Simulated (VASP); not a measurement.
# Cr (Im-3m) in VASP: settings compared

Aim: see how the results for Cr move with the level of theory and the settings. Levels: LDA, PBE. Tasks: electric field gradients.

Program: VASP 6.6.1. These are calculated values, not measurements. Logs are shortened: lines on timing, memory, paths and dates and some standing lists are left out, and cuts for length are marked.

### 1 The cell of the first run

The structure is cubic, space group Im-3m (No. 229). The conventional cell has a = 2.969 Å, b = 2.969 Å, c = 2.969 Å, α = 90.00°, β = 90.00°, γ = 90.00°. Within 3.4 Å of Cr (site symmetry m-3m) lie 14 Cr at 2.57 to 2.97 Å.

### 2 Electric field gradients, LDA, collinear spin, ferromagnetic start

INCAR reads:

```
SYSTEM = Cr
PREC     = Accurate       ! precision mode
ENCUT    = 400            ! plane-wave cutoff, eV
EDIFF    = 1E-8           ! SCF threshold, eV
ISMEAR   = -1             ! smearing method
SIGMA    = 0.05           ! smearing width, eV
LREAL    = .FALSE.        ! projectors in reciprocal space
LASPH    = .TRUE.         ! aspherical terms in the spheres
NELM     = 200            ! most SCF steps
ALGO     = Normal         ! electronic algorithm
ISIF     = 2              ! what is computed and relaxed
LWAVE    = .FALSE.        ! write WAVECAR
LCHARG   = .FALSE.        ! write CHGCAR
ISPIN    = 2              ! spin polarisation
MAGMOM   = 3              ! initial moments
LORBIT   = 11             ! projections on sites
LMAXMIX  = 4              ! l up to which the mixer works
LEFG     = .TRUE.       
NBANDS   = 16             ! bands
GGA_COMPAT= .FALSE.
```

KPOINTS reads:

```
regular mesh
0
G
  15 15 15
  0 0 0
```

POSCAR reads:

```
Cr
1.0
   -1.4844496776      1.4844496776      1.4844496776
    1.4844496776     -1.4844496776      1.4844496776
    1.4844496776      1.4844496776     -1.4844496776
Cr
1
Direct
    0.0000000000      0.0000000000      0.0000000000
```

Potentials or basis: VASP PAW LDA potentials, release 64 (Cr_pv).

Run with:

```console
> cat potpaw_LDA.64/Cr_pv/POTCAR > POTCAR
> mpirun -np 1 vasp_std > vasp.out
```

OUTCAR:

```text
SYSTEM = Cr
   PREC = Accurate
   ENCUT = 400
   EDIFF = 1E-8
   ISMEAR = -1
   LREAL = .FALSE.
   LASPH = .TRUE.
   NELM = 200
   ISIF = 2
   ISPIN = 2
   LORBIT = 11

 ion  position               nearest neighbor table
   1  0.000  0.000  0.000-

  LATTYP: Found a body centered cubic cell.
 ALAT       =     2.9688993552

  Lattice vectors:

 A1 = (  -1.4844496776,   1.4844496776,   1.4844496776)
 A2 = (   1.4844496776,  -1.4844496776,   1.4844496776)
 A3 = (   1.4844496776,   1.4844496776,  -1.4844496776)

Analysis of symmetry for initial positions (statically):
=====================================================================
 Subroutine PRICEL returns:
 Original cell was already a primitive cell.

 Routine SETGRP: Setting up the symmetry group for a
 body centered cubic supercell.

 Subroutine GETGRP returns: Found 48 space group operations
 (whereof 48 operations were pure point group operations)
 out of a pool of 48 trial point group operations.

The static configuration has the point symmetry O_h .

Analysis of symmetry for dynamics (positions and initial velocities):
=====================================================================
 Subroutine PRICEL returns:
 Original cell was already a primitive cell.

 Routine SETGRP: Setting up the symmetry group for a
 body centered cubic supercell.

 Subroutine GETGRP returns: Found 48 space group operations
 (whereof 48 operations were pure point group operations)
 out of a pool of 48 trial point group operations.

The dynamic configuration has the point symmetry O_h .

Analysis of structural, dynamic, and magnetic symmetry:
=====================================================================
 Subroutine PRICEL returns:
 Original cell was already a primitive cell.

 Routine SETGRP: Setting up the symmetry group for a
 body centered cubic supercell.

 Subroutine GETGRP returns: Found 48 space group operations
 (whereof 48 operations were pure point group operations)
 out of a pool of 48 trial point group operations.

The overall configuration has the point symmetry O_h .

 Subroutine INISYM returns: Found 48 space group operations
 (whereof 48 operations are pure point group operations),
 and found     1 'primitive' translations

----------------------------------------------------------------------------------------

                                     Primitive cell

  volume of cell :      13.0845

  direct lattice vectors                    reciprocal lattice vectors
    -1.484449678  1.484449678  1.484449678     0.000000000  0.336825160  0.336825160
     1.484449678 -1.484449678  1.484449678     0.336825160  0.000000000  0.336825160
     1.484449678  1.484449678 -1.484449678     0.336825160  0.336825160  0.000000000

  length of vectors
     2.571142263  2.571142263  2.571142263     0.476342709  0.476342709  0.476342709

  position of ions in fractional coordinates (direct lattice)
     0.000000000  0.000000000  0.000000000

  ion indices of the primitive-cell ions
   primitive index   ion index
                 1           1

----------------------------------------------------------------------------------------

 KPOINTS: regular mesh

Automatic generation of k-mesh.
 Grid dimensions read from file:
 generate k-points for:   15   15   15

 Generating k-lattice:

  Cartesian coordinates                     Fractional coordinates (reciprocal lattice)
     0.000000000  0.022455011  0.022455011     0.066666667  0.000000000  0.000000000
     0.022455011  0.000000000  0.022455011     0.000000000  0.066666667  0.000000000
     0.022455011  0.022455011  0.000000000     0.000000000  0.000000000  0.066666667

  Length of vectors
     0.031756181  0.031756181  0.031756181

[... 39 lines left out ...]
   dimension x,y,z NGXF=    36 NGYF=   36 NGZF=   36
   ions per type =               1
   NGX,Y,Z   is equivalent  to a cutoff of  11.64, 11.64, 11.64 a.u.
   NGXF,Y,Z  is equivalent  to a cutoff of  23.28, 23.28, 23.28 a.u.
 SYSTEM =  Cr
   PREC   = accura    normal or accurate (medium, high low for compatibility)
   ISTART =      0    job   : 0-new  1-cont  2-samecut
   ICHARG =      2    charge: 1-file 2-atom 10-const
   ISPIN  =      2    spin polarized calculation?
   LNONCOLLINEAR =      F non collinear calculations
   LSORBIT =      F    spin-orbit coupling
   LASPH  =      T    aspherical Exc in radial PAW
   ENCUT  =  400.0 eV  29.40 Ry    5.42 a.u.   4.19  4.19  4.19*2*pi/ulx,y,z
   NELM   =    200;   NELMIN=  2; NELMDL= -5     # of ELM steps
   EDIFF  = 0.1E-07   stopping-criterion for ELM
   LREAL  =      F    real-space projection
   EDIFFG = 0.1E-06   stopping-criterion for IOM
   NSW    =      0    number of steps for IOM
   IBRION =     -1    ionic relax: 0-MD 1-quasi-New 2-CG
   NFREE  =      0    steps in history (QN), initial steepest desc. (CG)
   ISIF   =      2    stress and relaxation
   ISYM   =      2    0-nonsym 1-usesym 2-fastsym
   POTIM  = 0.5000    time-step for ionic-motion
   TEBEG  =    0.0;   TEEND  =   0.0 temperature during run
   PSTRESS=    0.0 pullay stress
   NELECT =      12.0000    total number of electrons
   NUPDOWN=      -1.0000    fix difference up-down
   EMIN   =  10.00;   EMAX   =-10.00  energy-range for DOS
   EFERMI =   0.00;   METHOD = LEGACY
   ISMEAR =    -1;   SIGMA  =   0.05  broadening in eV -4-tet -1-fermi 0-gaus
   EFERMI_NEDOS =   21; number of points for ismear=-14 and -15
   IALGO  =     38    algorithm
   IMIX   =      4    mixing-type and parameters
     AMIX     =   0.40;   BMIX     =  1.00
     AMIX_MAG =   1.60;   BMIX_MAG =  1.00
  volume/ion in A,a.u.               =      13.08        88.30
  Fermi-wavevector in a.u.,A,eV,Ry     =   1.590559  3.005721 34.421077  2.529878
  Thomas-Fermi vector in A             =   2.689235
   LORBIT       =     11    0 simple, 1 ext, 2 COOP (PROOUT), +10 PAW based schemes
   GGA     = CA    functional components
   LHFCALC =     F    Hartree Fock is set to
   AEXX    =    0.0000 exact exchange contribution
   IVDW    =     0    specifies the selected vdW correction
   LEPSILON=     F    determine dielectric tensor
   LRPA    =     F    only Hartree local field effects (RPA)
 spin polarized calculation
  energy-cutoff  :      400.00
  volume of cell :       13.08
 maximum number of plane-waves:       246
 NGX is ok and might be reduce to    18

 number of electron      12.0000018 magnetization       0.0001822

 number of electron      12.0000018 magnetization      -0.0000154

 Free energy of the ion-electron system (eV)
  ---------------------------------------------------
  ext. energy  EPLUGINS =         0.00000000
  ---------------------------------------------------
  free energy    TOTEN  =       -10.31577904 eV

  energy without entropy =      -10.30603744  energy(sigma->0) =      -10.31090824

 E-fermi :   9.0821     XC(G=0): -13.2863

 val. band max:        9.0752796809   @ k =  -0.1333   0.2000   0.0667
 cond. band min:       9.0828036507   @ k =   0.4000   0.0667   0.0667
 fundamental gap:      0.0075239698
 Fermi energy:         9.0820643587

 spin component 1

 k-point     1 :       0.0000    0.0000    0.0000
  band No.  band energies     occupation
      1     -33.3863      1.00000
      2     -33.3863      1.00000
      3     -33.3863      1.00000
      4       1.7651      1.00000
      5       8.3224      1.00000
      6       8.3224      1.00000
[... 435 lines left out ...]
      5       7.0988      1.00000
      6       8.0844      1.00000
[... 8 lines left out ...]
     15      36.5337      0.00000
     16      40.6330      0.00000

 [... further k-points ...]

 spin component 2

 k-point     1 :       0.0000    0.0000    0.0000
  band No.  band energies     occupation
      1     -33.3863      1.00000
      2     -33.3863      1.00000
      3     -33.3863      1.00000
      4       1.7651      1.00000
      5       8.3224      1.00000
      6       8.3224      1.00000
[... 435 lines left out ...]
      5       7.0988      1.00000
      6       8.0844      1.00000
[... 8 lines left out ...]
     15      36.5337      0.00000
     16      40.6330      0.00000

 [... further k-points ...]
[... 5 lines left out ...]
  --------------------------------------------------------------------------------------
  -------------------------------------------------------------------------------------
  Total       -3.1887230     -3.1887230     -3.1887230      0.0000000     -0.0000000      0.0000000
  in kB     -390.4549628   -390.4549628   -390.4549628      0.0000000     -0.0000000      0.0000000
  external PRESSURE =    -390.4549628 kB  Pullay stress =       0.0000000 kB

 VOLUME and BASIS-vectors are now :
 -----------------------------------------------------------------------------
  energy-cutoff  :      400.00
  volume of cell :       13.08
      direct lattice vectors                 reciprocal lattice vectors
    -1.484449678  1.484449678  1.484449678     0.000000000  0.336825160  0.336825160
     1.484449678 -1.484449678  1.484449678     0.336825160  0.000000000  0.336825160
     1.484449678  1.484449678 -1.484449678     0.336825160  0.336825160  0.000000000

 POSITION                                       TOTAL-FORCE (eV/Angst)
 -----------------------------------------------------------------------------------
      0.00000      0.00000      0.00000        -0.000000      0.000000     -0.000000
 -----------------------------------------------------------------------------------
    total drift:                                0.000000     -0.000000      0.000000

  FREE ENERGIE OF THE ION-ELECTRON SYSTEM (eV)
  ---------------------------------------------------
  free  energy   TOTEN  =       -10.3157790370 eV

  energy  without entropy=      -10.3060374378  energy(sigma->0) =      -10.31090824

 Electric field gradients (V/A^2)
---------------------------------------------------------------------
 ion       V_xx      V_yy      V_zz      V_xy      V_xz      V_yz
---------------------------------------------------------------------
   1       0.000     0.000    -0.000    -0.004    -0.004    -0.004
---------------------------------------------------------------------

 Electric field gradients after diagonalization (V/A^2)
 (convention: |V_zz| > |V_xx| > |V_yy|)
----------------------------------------------------------------------
 ion       V_xx      V_yy      V_zz     asymmetry (V_yy - V_xx)/ V_zz
----------------------------------------------------------------------
   1       0.004     0.004    -0.008       0.000
----------------------------------------------------------------------

           NMR quadrupolar parameters

 Cq : quadrupolar parameter    Cq=e*Q*V_zz/h
 eta: asymmetry parameters     (V_yy - V_xx)/ V_zz
 Q  : nuclear electric quadrupole moment in mb (millibarn)
----------------------------------------------------------------------
 ion       Cq(MHz)       eta       Q (mb)
----------------------------------------------------------------------
   1      -0.000       0.000       1.000
----------------------------------------------------------------------

 total charge

# of ion       s       p       d       tot
------------------------------------------
    1        0.389   6.326   4.109  10.824

 magnetization (x)

# of ion       s       p       d       tot
------------------------------------------
    1       -0.000  -0.000  -0.000  -0.000
```

It took 36 s on 1 thread of AMD EPYC (Zen 3), shared host; peak memory 0.1 GiB.

Results:

```
Free energy                                           : -10.3158 eV
Pressure                                              : -39.0 GPa
Band gap on the k mesh                                : zero (filled and empty bands overlap)
Net moment                                            : 0.00 μB per cell
Largest electric field gradient by atom               : under 0.05 V/Å² on every atom
Valence electrons inside the program's atomic spheres : Cr 10.82
```

Caveat: the cell stands under tension; the moments typed at the start vanished in this run.

(Continued in part 2 of 2.)
